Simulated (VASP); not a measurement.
Write the native input for VASP 6.6.1 that does the following.

* Task: relaxation of cell and atoms
* Functional: PBEsol
* Potentials or basis: VASP PAW PBE potentials, release 64 (Zr_sv)
* Cutoff: 500 eV
* k mesh: 8 × 8 × 5
* Occupations: methfessel-paxton, width 0.1 eV
* Spin: no spin polarisation
* Dipole correction: no
* Further INCAR settings: ALGO = Normal; EDIFF = 1e-07; IBRION = 2; EDIFFG = -0.03; NSW = 80; ISIF = 3

The structure of Zr lies in POSCAR:

```
Zr
1.0
    3.2320000000      0.0000000000      0.0000000000
   -1.6160000000      2.7989941050      0.0000000000
    0.0000000000      0.0000000000      5.1470000000
Zr
2
Direct
    0.3333330000      0.6666670000      0.2500000000
    0.6666670000      0.3333330000      0.7500000000
```

These files were run (other wordings do the same):

INCAR

```
SYSTEM = Zr
PREC = Accurate
ENCUT = 500
EDIFF = 1E-7
ISMEAR = 1
SIGMA = 0.1
LREAL = .False.
LASPH = .True.
NELM = 120
ALGO = Normal
ISIF = 3
LWAVE = .False.
LCHARG = .False.
GGA = PS
IBRION = 2
NSW = 80
EDIFFG = -0.03
GGA_COMPAT = .False.
NELMIN = 4
```

KPOINTS

```
regular mesh
0
Gamma
  8 8 5
  0 0 0
```

Potentials or basis: VASP PAW PBE potentials, release 64 (Zr_sv).

The run is started by

```console
$ cat potpaw_PBE.64/Zr_sv/POTCAR > POTCAR
$ mpirun -np 1 vasp_std > vasp.out
```

Results of the run:

```json
{
  "Relaxed volume": "22.49 Å³/atom",
  "Relaxed cell": "a = 3.177 Å, b = 3.177 Å, c = 5.144 Å, α = 90.00°, β = 90.00°, γ = 120.00°",
  "Space group after relaxing (to 0.1 Å)": "P6_3/mmc (No. 194)",
  "Energy gained by relaxing": "8.9 meV/atom",
  "Ionic steps": "6",
  "Pressure after relaxing": "0.1 GPa",
  "Band gap on the k mesh": "zero (bands 12 and 13 overlap by 1.16 eV)"
}
```

Caveat: the PAW data sets were made with another functional, which shifts forces and pressure a little.

It took 48 s on 1 thread of Intel Xeon 8481C (shared host), peak memory 0.17 GiB.
